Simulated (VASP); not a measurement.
# HfSn3S8 (P-3m1) in VASP: notebook

Runs on HfSn3S8. Level: PBE. Tasks: single point.

Everything below comes from runs of VASP 6.6.1. Logs are shortened: lines on timing, memory, paths and dates and some standing lists are left out, and cuts for length are marked.

## Step 1: The cell of the first run

It takes space group P-3m1 (No. 164, trigonal). Conventional cell: a = 3.690 Å, b = 3.690 Å, c = 27.274 Å, α = 90.00°, β = 90.00°, γ = 120.00°. Hf (site symmetry -3m) has 6 S at 2.57 Å within 3.4 Å. Sn (site symmetry -3m) has 6 S at 2.60 Å within 3.4 Å. Sn (site symmetry 3m) has 6 S at 2.60 Å within 3.4 Å. S (site symmetry 3m) has 3 Sn at 2.60 Å within 3.4 Å. Within 3.4 Å of S (site symmetry 3m) lie 3 Sn at 2.60 Å. S (site symmetry 3m) has 3 Hf at 2.57 Å within 3.4 Å. S (site symmetry 3m) has 3 Sn at 2.60 Å within 3.4 Å.

## Step 2: Single point, PBE

Contents of INCAR:

```
PREC = Accurate ; ENCUT = 520
EDIFF = 1E-6 ; ISMEAR = 0
SIGMA = 0.1 ; LREAL = False
LASPH = True ; NELM = 100
ALGO = Normal ; ISIF = 2
LWAVE = False ; LCHARG = False
GGA = PE ; NBANDS = 62
```

Contents of KPOINTS:

```
Automatic mesh
0
Gamma
  6 6 1
```

Contents of POSCAR:

```
HfSn3S8
1.0
    3.6897011000      0.0000000000      0.0000000000
   -1.8448506000      3.1953749000      0.0000000000
    0.0000000000      0.0000000000     27.2738744000
Hf Sn S
1 3 8
Direct
    0.0000000000      0.0000000000      0.5000000000
    0.0000000000      0.0000000000      0.0000000000
    0.0000000000      0.0000000000      0.2515910000
    0.0000000000      0.0000000000      0.7484090000
    0.3333333000      0.6666667000      0.0543560000
    0.3333333000      0.6666667000      0.3059480000
    0.3333333000      0.6666667000      0.5524010000
    0.3333333000      0.6666667000      0.8027650000
    0.6666667000      0.3333333000      0.1972350000
    0.6666667000      0.3333333000      0.4475990000
    0.6666667000      0.3333333000      0.6940520000
    0.6666667000      0.3333333000      0.9456440000
```

Potentials or basis: VASP PAW PBE potentials, release 64 (Hf_pv, Sn_d, S).

Started as:

```console
$ cat potpaw_PBE.64/Hf_pv/POTCAR potpaw_PBE.64/Sn_d/POTCAR potpaw_PBE.64/S/POTCAR > POTCAR
$ mpirun -np 1 vasp_std > vasp.out
```

OUTCAR:

```text
PREC = Accurate
   ENCUT = 520
   EDIFF = 1E-6
   ISMEAR = 0
   LREAL = False
   LASPH = True
   NELM = 100
   ISIF = 2
   GGA = PE

 ion  position               nearest neighbor table
   1  0.000  0.000  0.500-   7 2.57  10 2.57  10 2.57   7 2.57  10 2.57   7 2.57
   2  0.000  0.000  0.000-   5 2.60  12 2.60  12 2.60   5 2.60  12 2.60   5 2.60
   3  0.000  0.000  0.252-   9 2.60   9 2.60   9 2.60   6 2.60   6 2.60   6 2.60
   4  0.000  0.000  0.748-   8 2.60   8 2.60   8 2.60  11 2.60  11 2.60  11 2.60
   5  0.333  0.667  0.054-   2 2.60   2 2.60   2 2.60
   6  0.333  0.667  0.306-   3 2.60   3 2.60   3 2.60
   7  0.333  0.667  0.552-   1 2.57   1 2.57   1 2.57
   8  0.333  0.667  0.803-   4 2.60   4 2.60   4 2.60
   9  0.667  0.333  0.197-   3 2.60   3 2.60   3 2.60
  10  0.667  0.333  0.448-   1 2.57   1 2.57   1 2.57
  11  0.667  0.333  0.694-   4 2.60   4 2.60   4 2.60
  12  0.667  0.333  0.946-   2 2.60   2 2.60   2 2.60

  LATTYP: Found a hexagonal cell.
 ALAT       =     3.6897011000
 C/A-ratio  =     7.3918926387

  Lattice vectors:

 A1 = (   3.6897011000,   0.0000000000,   0.0000000000)
 A2 = (  -1.8448506000,   3.1953749000,   0.0000000000)
 A3 = (   0.0000000000,   0.0000000000,  27.2738744000)

Analysis of symmetry for initial positions (statically):
=====================================================================
 Subroutine PRICEL returns:
 Original cell was already a primitive cell.

 Routine SETGRP: Setting up the symmetry group for a
 hexagonal supercell.

 Subroutine GETGRP returns: Found 12 space group operations
 (whereof 12 operations were pure point group operations)
 out of a pool of 24 trial point group operations.

The static configuration has the point symmetry D_3d.

Analysis of symmetry for dynamics (positions and initial velocities):
=====================================================================
 Subroutine PRICEL returns:
 Original cell was already a primitive cell.

 Routine SETGRP: Setting up the symmetry group for a
 hexagonal supercell.

 Subroutine GETGRP returns: Found 12 space group operations
 (whereof 12 operations were pure point group operations)
 out of a pool of 24 trial point group operations.

The dynamic configuration has the point symmetry D_3d.

 Subroutine INISYM returns: Found 12 space group operations
 (whereof 12 operations are pure point group operations),
 and found     1 'primitive' translations

----------------------------------------------------------------------------------------

                                     Primitive cell

  volume of cell :     321.5584

  direct lattice vectors                    reciprocal lattice vectors
     3.689701100  0.000000000  0.000000000     0.271024664  0.156476166  0.000000000
    -1.844850600  3.195374900  0.000000000     0.000000000  0.312952324  0.000000000
     0.000000000  0.000000000 27.273874400     0.000000000  0.000000000  0.036665124

  length of vectors
     3.689701100  3.689701138 27.273874400     0.312952327  0.312952324  0.036665124

  position of ions in fractional coordinates (direct lattice)
     0.000000000  0.000000000  0.500000000
     0.000000000  0.000000000  0.000000000
     0.000000000  0.000000000  0.251591000
     0.000000000  0.000000000  0.748409000
     0.333333300  0.666666700  0.054356000
     0.333333300  0.666666700  0.305948000
     0.333333300  0.666666700  0.552401000
     0.333333300  0.666666700  0.802765000
     0.666666700  0.333333300  0.197235000
     0.666666700  0.333333300  0.447599000
     0.666666700  0.333333300  0.694052000
     0.666666700  0.333333300  0.945644000

  ion indices of the primitive-cell ions
   primitive index   ion index
                 1           1
                 2           2
                 3           3
                 4           4
                 5           5
                 6           6
                 7           7
                 8           8
                 9           9
                10          10
                11          11
                12          12

----------------------------------------------------------------------------------------

 KPOINTS: Automatic mesh

Automatic generation of k-mesh.
 Grid dimensions read from file:
 generate k-points for:    6    6    1

 Generating k-lattice:

  Cartesian coordinates                     Fractional coordinates (reciprocal lattice)
     0.045170777  0.026079361  0.000000000     0.166666667 -0.000000000  0.000000000
     0.000000000  0.052158721  0.000000000     0.000000000  0.166666667  0.000000000
     0.000000000  0.000000000  0.036665124     0.000000000  0.000000000  1.000000000

  Length of vectors
     0.052158721  0.052158721  0.036665124

  Shift w.r.t. Gamma in fractional coordinates (k-lattice)
     0.000000000  0.000000000  0.000000000

 Subroutine IBZKPT returns following result:
 ===========================================

 Found      7 irreducible k-points:

 Following reciprocal coordinates:
            Coordinates               Weight
  0.000000  0.000000  0.000000      1.000000
  0.166667  0.000000  0.000000      6.000000
  0.333333  0.000000  0.000000      6.000000
  0.500000  0.000000  0.000000      3.000000
  0.166667  0.166667  0.000000      6.000000
  0.333333  0.166667  0.000000     12.000000
  0.333333  0.333333  0.000000      2.000000
   k-points           NKPTS =      7   k-points in BZ     NKDIM =      7   number of bands    NBANDS=     62
   number of dos      NEDOS =    301   number of ions     NIONS =     12
   total plane-waves  NPLWV = 164640
   dimension x,y,z NGX =    28 NGY =   28 NGZ =  210
   dimension x,y,z NGXF=    56 NGYF=   56 NGZF=  420
   ions per type =               1   3   8
   NGX,Y,Z   is equivalent  to a cutoff of  12.62, 12.62, 12.80 a.u.
   NGXF,Y,Z  is equivalent  to a cutoff of  25.23, 25.23, 25.60 a.u.
 SYSTEM =  unknown system
   PREC   = accura    normal or accurate (medium, high low for compatibility)
   ISTART =      0    job   : 0-new  1-cont  2-samecut
   ICHARG =      2    charge: 1-file 2-atom 10-const
   ISPIN  =      1    spin polarized calculation?
   LNONCOLLINEAR =      F non collinear calculations
   LSORBIT =      F    spin-orbit coupling
   LASPH  =      T    aspherical Exc in radial PAW
   ENCUT  =  520.0 eV  38.22 Ry    6.18 a.u.   6.86  6.86 50.71*2*pi/ulx,y,z
   NELM   =    100;   NELMIN=  2; NELMDL= -5     # of ELM steps
   EDIFF  = 0.1E-05   stopping-criterion for ELM
   LREAL  =      F    real-space projection
   EDIFFG = 0.1E-04   stopping-criterion for IOM
   NSW    =      0    number of steps for IOM
   IBRION =     -1    ionic relax: 0-MD 1-quasi-New 2-CG
   NFREE  =      0    steps in history (QN), initial steepest desc. (CG)
   ISIF   =      2    stress and relaxation
   ISYM   =      2    0-nonsym 1-usesym 2-fastsym
   POTIM  = 0.5000    time-step for ionic-motion
   TEBEG  =    0.0;   TEEND  =   0.0 temperature during run
   PSTRESS=    0.0 pullay stress
   NELECT =     100.0000    total number of electrons
   NUPDOWN=      -1.0000    fix difference up-down
   EMIN   =  10.00;   EMAX   =-10.00  energy-range for DOS
   EFERMI =   0.00;   METHOD = LEGACY
   ISMEAR =     0;   SIGMA  =   0.10  broadening in eV -4-tet -1-fermi 0-gaus
   EFERMI_NEDOS =   21; number of points for ismear=-14 and -15
   IALGO  =     38    algorithm
   IMIX   =      4    mixing-type and parameters
     AMIX     =   0.40;   BMIX     =  1.00
     AMIX_MAG =   1.60;   BMIX_MAG =  1.00
  volume/ion in A,a.u.               =      26.80       180.83
  Fermi-wavevector in a.u.,A,eV,Ry     =   1.109145  2.095980 16.737915  1.230202
  Thomas-Fermi vector in A             =   2.245681
   LORBIT       =      0    0 simple, 1 ext, 2 COOP (PROOUT), +10 PAW based schemes
   GGA     = PE    functional components
   LHFCALC =     F    Hartree Fock is set to
   AEXX    =    0.0000 exact exchange contribution
   IVDW    =     0    specifies the selected vdW correction
   LEPSILON=     F    determine dielectric tensor
   LRPA    =     F    only Hartree local field effects (RPA)
 non-spin polarized calculation
 Gauss-broadening in eV      SIGMA  =   0.10
  energy-cutoff  :      520.00
  volume of cell :      321.56
 maximum number of plane-waves:      8714
 NGX is ok and might be reduce to    28

 number of electron     100.0000015 magnetization

 Free energy of the ion-electron system (eV)
  ---------------------------------------------------
  ext. energy  EPLUGINS =         0.00000000
  ---------------------------------------------------
  free energy    TOTEN  =       -62.56382693 eV

  energy without entropy =      -62.56382693  energy(sigma->0) =      -62.56382693

 E-fermi :   3.1428     XC(G=0):  -8.6037

 val. band max:        2.6609589928   @ k =   0.0000   0.0000   0.0000
 cond. band min:       3.9032293539   @ k =   0.5000   0.0000   0.0000
 fundamental gap:      1.2422703611
 Fermi energy:         3.1427748322

 k-point     1 :       0.0000    0.0000    0.0000
  band No.  band energies     occupation
      1     -28.0379      2.00000
      2     -27.9276      2.00000
      3     -27.9276      2.00000
      4     -18.3757      2.00000
      5     -18.3757      2.00000
      6     -18.3730      2.00000
[... 54 lines left out ...]
     61       7.8073      0.00000
     62       7.8184      0.00000

 k-point     2 :       0.1667    0.0000    0.0000
  band No.  band energies     occupation
      1     -28.0303      2.00000
      2     -27.9679      2.00000
      3     -27.9368      2.00000
      4     -18.3907      2.00000
      5     -18.3880      2.00000
      6     -18.3880      2.00000
[... 54 lines left out ...]
     61       7.9753      0.00000
     62       8.1134      0.00000

 k-point     3 :       0.3333    0.0000    0.0000
  band No.  band energies     occupation
      1     -28.0478      2.00000
      2     -28.0145      2.00000
      3     -27.9549      2.00000
      4     -18.4258      2.00000
      5     -18.4232      2.00000
      6     -18.4232      2.00000
[... 54 lines left out ...]
     61       8.5526      0.00000
     62       8.5748      0.00000

 k-point     4 :       0.5000    0.0000    0.0000
  band No.  band energies     occupation
      1     -28.0868      2.00000
      2     -28.0070      2.00000
      3     -27.9640      2.00000
      4     -18.4444      2.00000
      5     -18.4417      2.00000
      6     -18.4417      2.00000
[... 54 lines left out ...]
     61       8.6470      0.00000
     62       8.6558      0.00000

 k-point     5 :       0.1667    0.1667    0.0000
  band No.  band energies     occupation
      1     -28.0200      2.00000
      2     -28.0190      2.00000
      3     -27.9581      2.00000
      4     -18.4076      2.00000
      5     -18.4049      2.00000
      6     -18.4049      2.00000
[... 54 lines left out ...]
     61       8.1668      0.00000
     62       8.2233      0.00000

 k-point     6 :       0.3333    0.1667    0.0000
  band No.  band energies     occupation
      1     -28.0661      2.00000
      2     -28.0074      2.00000
      3     -27.9848      2.00000
      4     -18.4250      2.00000
      5     -18.4223      2.00000
      6     -18.4223      2.00000
[... 54 lines left out ...]
     61       8.4282      0.00000
     62       8.5515      0.00000

 k-point     7 :       0.3333    0.3333    0.0000
  band No.  band energies     occupation
      1     -28.0377      2.00000
      2     -28.0377      2.00000
      3     -28.0036      2.00000
      4     -18.3952      2.00000
      5     -18.3952      2.00000
      6     -18.3925      2.00000
[... 54 lines left out ...]
     61       8.7159      0.00000
     62       8.7161      0.00000

------------------------ aborting loop because EDIFF is reached ----------------------------------------

  FORCE on cell =-STRESS in cart. coord.  units (eV):
  Direction    XX          YY          ZZ          XY          YZ          ZX
  --------------------------------------------------------------------------------------
  -------------------------------------------------------------------------------------
  Total       -0.3189604     -0.3189604     -0.3385025      0.0000000      0.0000000      0.0000000
  in kB       -1.5892326     -1.5892326     -1.6866019      0.0000000      0.0000000      0.0000000
  external PRESSURE =      -1.6216890 kB  Pullay stress =       0.0000000 kB

 VOLUME and BASIS-vectors are now :
 -----------------------------------------------------------------------------
  energy-cutoff  :      520.00
  volume of cell :      321.56
      direct lattice vectors                 reciprocal lattice vectors
     3.689701100  0.000000000  0.000000000     0.271024664  0.156476166  0.000000000
    -1.844850600  3.195374900  0.000000000     0.000000000  0.312952324  0.000000000
     0.000000000  0.000000000 27.273874400     0.000000000  0.000000000  0.036665124

 POSITION                                       TOTAL-FORCE (eV/Angst)
 -----------------------------------------------------------------------------------
      0.00000      0.00000     13.63694        -0.000000      0.000000      0.000000
      0.00000      0.00000      0.00000        -0.000000      0.000000      0.000000
      0.00000      0.00000      6.86186        -0.000000      0.000000     -0.000574
      0.00000      0.00000     20.41201        -0.000000     -0.000000      0.000574
     -0.00000      2.13025      1.48250         0.000000     -0.000000     -0.012657
     -0.00000      2.13025      8.34439         0.000000      0.000000     -0.012296
     -0.00000      2.13025     15.06612         0.000000      0.000000     -0.075317
     -0.00000      2.13025     21.89451        -0.000000     -0.000000     -0.012630
      1.84485      1.06512      5.37936         0.000000      0.000000      0.012630
      1.84485      1.06512     12.20776        -0.000000      0.000000      0.075317
      1.84485      1.06512     18.92949         0.000000      0.000000      0.012296
      1.84485      1.06512     25.79138        -0.000000      0.000000      0.012657
 -----------------------------------------------------------------------------------
    total drift:                                0.000000     -0.000000      0.000000

  FREE ENERGIE OF THE ION-ELECTRON SYSTEM (eV)
  ---------------------------------------------------
  free  energy   TOTEN  =       -62.5638269340 eV

  energy  without entropy=      -62.5638269340  energy(sigma->0) =      -62.56382693
```

Wall time 3.8 min (1 thread of Intel Xeon (Emerald Rapids), shared host); peak memory 0.48 GiB.

Results:

- Free energy: -62.5638 eV
- Pressure: -0.2 GPa
- Largest force: 0.075 eV/Å
- Band gap on the k mesh: 1.24 eV (least direct gap 1.75 eV)

Forces in eV/Å, atoms in the order of the input:
```
Hf   0.000  0.000  0.000
Sn   0.000  0.000  0.000
Sn   0.000  0.000 -0.001
Sn   0.000  0.000  0.001
S    0.000  0.000 -0.013
S    0.000  0.000 -0.012
S    0.000  0.000 -0.075
S    0.000  0.000 -0.013
S    0.000  0.000  0.013
S    0.000  0.000  0.075
S    0.000  0.000  0.012
S    0.000  0.000  0.013
```

Caveat: spin-orbit coupling is left out, which moves the levels of the heavy elements; this functional lacks dispersion, which binds layers or chains, so the pressure and a relaxed spacing across them are unreliable.

[end of part 1 of 2]
